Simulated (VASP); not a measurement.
# TaF4 (F-43m) in VASP: single point with PBE

Aim: the single point of TaF4 with PBE.

All numbers are computed with VASP 6.6.1; they aren't measurements. Logs are shortened: lines on timing, memory, paths and dates and some standing lists are left out, and cuts for length are marked.

## 1. The cell of the first run

Symmetry: F-43m, No. 216, cubic system. The conventional cell has a = 6.636 Å, b = 6.636 Å, c = 6.636 Å, α = 90.00°, β = 90.00°, γ = 90.00°. Ta (site symmetry -43m) has 12 F at 2.81 Å within 3.7 Å. Within 2.5 Å of F (site symmetry 3m) lie 3 F at 1.92 Å.

The cell was generated, and may not be a known phase.

## 2. Single point, PBE

INCAR

```
SYSTEM = TaF4
  ALGO = Normal
  EDIFF = 1E-6
  ENCUT = 600
  GGA = PE
  GGA_COMPAT = .False.
  ISIF = 2
  ISMEAR = 0
  LASPH = .True.
  LCHARG = .False.
  LREAL = .False.
  LWAVE = .False.
  NBANDS = 28
  NELM = 120
  PREC = Accurate
  SIGMA = 0.1
```

KPOINTS

```
k-points
0
Gamma
  4 4 4
  0 0 0
```

POSCAR

```
TaF4
1.0
    0.0000000000      3.3179984600      3.3179984600
    3.3179984600      0.0000000000      3.3179984600
    3.3179984600      3.3179984600      0.0000000000
Ta F
1 4
Direct
    0.5000000000      0.5000000000      0.5000000000
    0.8978501100      0.8978501100      0.8978501100
    0.8978501100      0.8978501100      0.3064496700
    0.8978501100      0.3064496700      0.8978501100
    0.3064496700      0.8978501100      0.8978501100
```

Potentials or basis: VASP PAW PBE potentials, release 64 (Ta_pv, F).

Started as:

```
> cat potpaw_PBE.64/Ta_pv/POTCAR potpaw_PBE.64/F/POTCAR > POTCAR
> mpirun -np 1 vasp_std > vasp.out
```

OUTCAR:

```text
SYSTEM = TaF4
   EDIFF = 1E-6
   ENCUT = 600
   GGA = PE
   ISIF = 2
   ISMEAR = 0
   LASPH = .True.
   LREAL = .False.
   NELM = 120
   PREC = Accurate

 ion  position               nearest neighbor table
   1  0.500  0.500  0.500-
   2  0.898  0.898  0.898-
   3  0.898  0.898  0.306-
   4  0.898  0.306  0.898-
   5  0.306  0.898  0.898-

  LATTYP: Found a face centered cubic cell.
 ALAT       =     6.6359969200

  Lattice vectors:

 A1 = (   0.0000000000,   3.3179984600,   3.3179984600)
 A2 = (   3.3179984600,   0.0000000000,   3.3179984600)
 A3 = (   3.3179984600,   3.3179984600,   0.0000000000)

Analysis of symmetry for initial positions (statically):
=====================================================================
 Subroutine PRICEL returns:
 Original cell was already a primitive cell.

 Routine SETGRP: Setting up the symmetry group for a
 face centered cubic supercell.

 Subroutine GETGRP returns: Found 24 space group operations
 (whereof 24 operations were pure point group operations)
 out of a pool of 48 trial point group operations.

The static configuration has the point symmetry T_d .

Analysis of symmetry for dynamics (positions and initial velocities):
=====================================================================
 Subroutine PRICEL returns:
 Original cell was already a primitive cell.

 Routine SETGRP: Setting up the symmetry group for a
 face centered cubic supercell.

 Subroutine GETGRP returns: Found 24 space group operations
 (whereof 24 operations were pure point group operations)
 out of a pool of 48 trial point group operations.

The dynamic configuration has the point symmetry T_d .

 Subroutine INISYM returns: Found 24 space group operations
 (whereof 24 operations are pure point group operations),
 and found     1 'primitive' translations

----------------------------------------------------------------------------------------

                                     Primitive cell

  volume of cell :      73.0564

  direct lattice vectors                    reciprocal lattice vectors
     0.000000000  3.317998460  3.317998460    -0.150693259  0.150693259  0.150693259
     3.317998460  0.000000000  3.317998460     0.150693259 -0.150693259  0.150693259
     3.317998460  3.317998460  0.000000000     0.150693259  0.150693259 -0.150693259

  length of vectors
     4.692358422  4.692358422  4.692358422     0.261008380  0.261008380  0.261008380

  position of ions in fractional coordinates (direct lattice)
     0.500000000  0.500000000  0.500000000
     0.897850110  0.897850110  0.897850110
     0.897850110  0.897850110  0.306449670
     0.897850110  0.306449670  0.897850110
     0.306449670  0.897850110  0.897850110

  ion indices of the primitive-cell ions
   primitive index   ion index
                 1           1
                 2           2
                 3           3
                 4           4
                 5           5

----------------------------------------------------------------------------------------

 KPOINTS: k-points

Automatic generation of k-mesh.
 Grid dimensions read from file:
 generate k-points for:    4    4    4

 Generating k-lattice:

  Cartesian coordinates                     Fractional coordinates (reciprocal lattice)
    -0.037673315  0.037673315  0.037673315     0.250000000  0.000000000  0.000000000
     0.037673315 -0.037673315  0.037673315     0.000000000  0.250000000  0.000000000
     0.037673315  0.037673315 -0.037673315     0.000000000  0.000000000  0.250000000

  Length of vectors
     0.065252095  0.065252095  0.065252095

  Shift w.r.t. Gamma in fractional coordinates (k-lattice)
     0.000000000  0.000000000  0.000000000

 Subroutine IBZKPT returns following result:
 ===========================================

 Found      8 irreducible k-points:

 Following reciprocal coordinates:
            Coordinates               Weight
  0.000000  0.000000  0.000000      1.000000
  0.250000  0.000000  0.000000      8.000000
  0.500000  0.000000  0.000000      4.000000
  0.250000  0.250000  0.000000      6.000000
  0.500000  0.250000  0.000000     24.000000
 -0.250000  0.250000  0.000000     12.000000
  0.500000  0.500000  0.000000      3.000000
 -0.250000  0.500000  0.250000      6.000000
   k-points           NKPTS =      8   k-points in BZ     NKDIM =      8   number of bands    NBANDS=     28
   number of dos      NEDOS =    301   number of ions     NIONS =      5
   total plane-waves  NPLWV =  64000
   dimension x,y,z NGX =    40 NGY =   40 NGZ =   40
   dimension x,y,z NGXF=    80 NGYF=   80 NGZF=   80
   ions per type =               1   4
   NGX,Y,Z   is equivalent  to a cutoff of  14.17, 14.17, 14.17 a.u.
   NGXF,Y,Z  is equivalent  to a cutoff of  28.34, 28.34, 28.34 a.u.
 SYSTEM =  TaF4
   PREC   = accura    normal or accurate (medium, high low for compatibility)
   ISTART =      0    job   : 0-new  1-cont  2-samecut
   ICHARG =      2    charge: 1-file 2-atom 10-const
   ISPIN  =      1    spin polarized calculation?
   LNONCOLLINEAR =      F non collinear calculations
   LSORBIT =      F    spin-orbit coupling
   LASPH  =      T    aspherical Exc in radial PAW
   ENCUT  =  600.0 eV  44.10 Ry    6.64 a.u.   9.37  9.37  9.37*2*pi/ulx,y,z
   NELM   =    120;   NELMIN=  2; NELMDL= -5     # of ELM steps
   EDIFF  = 0.1E-05   stopping-criterion for ELM
   LREAL  =      F    real-space projection
   EDIFFG = 0.1E-04   stopping-criterion for IOM
   NSW    =      0    number of steps for IOM
   IBRION =     -1    ionic relax: 0-MD 1-quasi-New 2-CG
   NFREE  =      0    steps in history (QN), initial steepest desc. (CG)
   ISIF   =      2    stress and relaxation
   ISYM   =      2    0-nonsym 1-usesym 2-fastsym
   POTIM  = 0.5000    time-step for ionic-motion
   TEBEG  =    0.0;   TEEND  =   0.0 temperature during run
   PSTRESS=    0.0 pullay stress
   NELECT =      39.0000    total number of electrons
   NUPDOWN=      -1.0000    fix difference up-down
   EMIN   =  10.00;   EMAX   =-10.00  energy-range for DOS
   EFERMI =   0.00;   METHOD = LEGACY
   ISMEAR =     0;   SIGMA  =   0.10  broadening in eV -4-tet -1-fermi 0-gaus
   EFERMI_NEDOS =   21; number of points for ismear=-14 and -15
   IALGO  =     38    algorithm
   IMIX   =      4    mixing-type and parameters
     AMIX     =   0.40;   BMIX     =  1.00
     AMIX_MAG =   1.60;   BMIX_MAG =  1.00
  volume/ion in A,a.u.               =      14.61        98.60
  Fermi-wavevector in a.u.,A,eV,Ry     =   1.328037  2.509626 23.996356  1.763682
  Thomas-Fermi vector in A             =   2.457305
   LORBIT       =      0    0 simple, 1 ext, 2 COOP (PROOUT), +10 PAW based schemes
   GGA     = PE    functional components
   LHFCALC =     F    Hartree Fock is set to
   AEXX    =    0.0000 exact exchange contribution
   IVDW    =     0    specifies the selected vdW correction
   LEPSILON=     F    determine dielectric tensor
   LRPA    =     F    only Hartree local field effects (RPA)
 non-spin polarized calculation
 Gauss-broadening in eV      SIGMA  =   0.10
  energy-cutoff  :      600.00
  volume of cell :       73.06
 maximum number of plane-waves:      2468
 NGX is ok and might be reduce to    40

 number of electron      38.9999996 magnetization

 Free energy of the ion-electron system (eV)
  ---------------------------------------------------
  ext. energy  EPLUGINS =         0.00000000
  ---------------------------------------------------
  free energy    TOTEN  =       -18.01105473 eV

  energy without entropy =      -17.96061133  energy(sigma->0) =      -17.98583303

 E-fermi :   1.1016     XC(G=0):  -9.6046

 val. band max:        1.0901102621   @ k =   0.5000   0.2500   0.0000
 cond. band min:       1.1413811789   @ k =   0.2500   0.0000   0.0000
 fundamental gap:      0.0512709167
 Fermi energy:         1.1015512074

 k-point     1 :       0.0000    0.0000    0.0000
  band No.  band energies     occupation
      1     -36.3385      2.00000
      2     -36.3385      2.00000
      3     -36.3385      2.00000
      4     -22.9004      2.00000
      5     -20.1881      2.00000
      6     -20.1881      2.00000
[... 20 lines left out ...]
     27      10.0185      0.00000
     28      10.0185      0.00000

 k-point     2 :       0.2500    0.0000    0.0000
  band No.  band energies     occupation
      1     -36.3407      2.00000
      2     -36.3388      2.00000
      3     -36.3388      2.00000
      4     -22.8219      2.00000
      5     -20.3048      2.00000
      6     -20.1952      2.00000
[... 20 lines left out ...]
     27      10.1353      0.00000
     28      10.1353      0.00000

 k-point     3 :       0.5000    0.0000    0.0000
  band No.  band energies     occupation
      1     -36.3429      2.00000
      2     -36.3390      2.00000
      3     -36.3390      2.00000
      4     -22.7364      2.00000
      5     -20.4279      2.00000
      6     -20.2024      2.00000
[... 20 lines left out ...]
     27      10.2428      0.00000
     28      10.2428      0.00000

 k-point     4 :       0.2500    0.2500    0.0000
  band No.  band energies     occupation
      1     -36.3405      2.00000
      2     -36.3394      2.00000
      3     -36.3394      2.00000
      4     -22.8006      2.00000
      5     -20.3369      2.00000
      6     -20.1964      2.00000
[... 20 lines left out ...]
     27       9.7795      0.00000
     28       9.7795      0.00000

 k-point     5 :       0.5000    0.2500    0.0000
  band No.  band energies     occupation
      1     -36.3421      2.00000
      2     -36.3401      2.00000
      3     -36.3396      2.00000
      4     -22.7203      2.00000
      5     -20.4455      2.00000
      6     -20.2088      2.00000
[... 20 lines left out ...]
     27       9.0776      0.00000
     28       9.8884      0.00000

 k-point     6 :      -0.2500    0.2500    0.0000
  band No.  band energies     occupation
      1     -36.3417      2.00000
      2     -36.3403      2.00000
      3     -36.3390      2.00000
      4     -22.7435      2.00000
      5     -20.4121      2.00000
      6     -20.2074      2.00000
[... 20 lines left out ...]
     27       8.9300      0.00000
     28      10.2413      0.00000

 k-point     7 :       0.5000    0.5000    0.0000
  band No.  band energies     occupation
      1     -36.3423      2.00000
      2     -36.3401      2.00000
      3     -36.3401      2.00000
      4     -22.7034      2.00000
      5     -20.4745      2.00000
      6     -20.2045      2.00000
[... 20 lines left out ...]
     27       9.5637      0.00000
     28       9.5637      0.00000

 k-point     8 :      -0.2500    0.5000    0.2500
  band No.  band energies     occupation
      1     -36.3415      2.00000
      2     -36.3409      2.00000
      3     -36.3402      2.00000
      4     -22.6968      2.00000
      5     -20.4739      2.00000
      6     -20.2153      2.00000
[... 20 lines left out ...]
     27       8.8298      0.00000
     28       9.1973      0.00000

------------------------ aborting loop because EDIFF is reached ----------------------------------------

  FORCE on cell =-STRESS in cart. coord.  units (eV):
  Direction    XX          YY          ZZ          XY          YZ          ZX
  --------------------------------------------------------------------------------------
  -------------------------------------------------------------------------------------
  Total       -1.8092756     -1.8092756     -1.8092756      0.0000000     -0.0000000      0.0000000
  in kB      -39.6786402    -39.6786402    -39.6786402      0.0000000     -0.0000000      0.0000000
  external PRESSURE =     -39.6786402 kB  Pullay stress =       0.0000000 kB

 VOLUME and BASIS-vectors are now :
 -----------------------------------------------------------------------------
  energy-cutoff  :      600.00
  volume of cell :       73.06
      direct lattice vectors                 reciprocal lattice vectors
     0.000000000  3.317998460  3.317998460    -0.150693259  0.150693259  0.150693259
     3.317998460  0.000000000  3.317998460     0.150693259 -0.150693259  0.150693259
     3.317998460  3.317998460  0.000000000     0.150693259  0.150693259 -0.150693259

 POSITION                                       TOTAL-FORCE (eV/Angst)
 -----------------------------------------------------------------------------------
      3.31800      3.31800      3.31800         0.000000      0.000000      0.000000
      5.95813      5.95813      5.95813        -4.402019     -4.402019     -4.402019
      3.99586      3.99586      5.95813         4.402019      4.402019     -4.402019
      3.99586      5.95813      3.99586         4.402019     -4.402019      4.402019
      5.95813      3.99586      3.99586        -4.402019      4.402019      4.402019
 -----------------------------------------------------------------------------------
    total drift:                               -0.000002     -0.000002     -0.000002

  FREE ENERGIE OF THE ION-ELECTRON SYSTEM (eV)
  ---------------------------------------------------
  free  energy   TOTEN  =       -18.0110547334 eV

  energy  without entropy=      -17.9606113314  energy(sigma->0) =      -17.98583303
```

Wall time 66 s (1 thread of Intel Xeon 8481C, shared host); peak memory 0.24 GiB.

What came out:

```
Free energy            : -18.0111 eV
Pressure               : -4.0 GPa
Largest force          : 7.625 eV/Å
Band gap on the k mesh : zero (an odd number of electrons rules out a gap without spin polarisation)
```

Forces in eV/Å, atoms in the order of the input:
```
Ta   0.000  0.000  0.000
F   -4.402 -4.402 -4.402
F    4.402  4.402 -4.402
F    4.402 -4.402  4.402
F   -4.402  4.402  4.402
```

Levels at points of the mesh, in eV from the Fermi level:
```tsv
k point	band 17	band 18	band 19	band 20	band 21	band 22	band 23	band 24
(0.00, 0.00, 0.00)	-0.41	-0.41	-0.41	-0.17	0.09	0.09	0.09	0.97
(0.50, 0.00, 0.00)	-1.41	-0.84	-0.84	-0.06	0.46	0.46	0.88	0.88
(0.50, 0.50, 0.00)	-1.99	-0.68	-0.68	-0.05	0.04	0.18	0.18	0.85
```

Caveat: the k points lie up to 0.41 Å⁻¹ apart, too coarse for converged energies and pressures of a metal; spin-orbit coupling is left out, which moves the levels of the heavy elements; an odd number of electrons without spin polarisation forces a metal; a magnetic or distorted state may lie lower.

The gap in the log of VASP goes by the Fermi energy; the results here count the filled bands.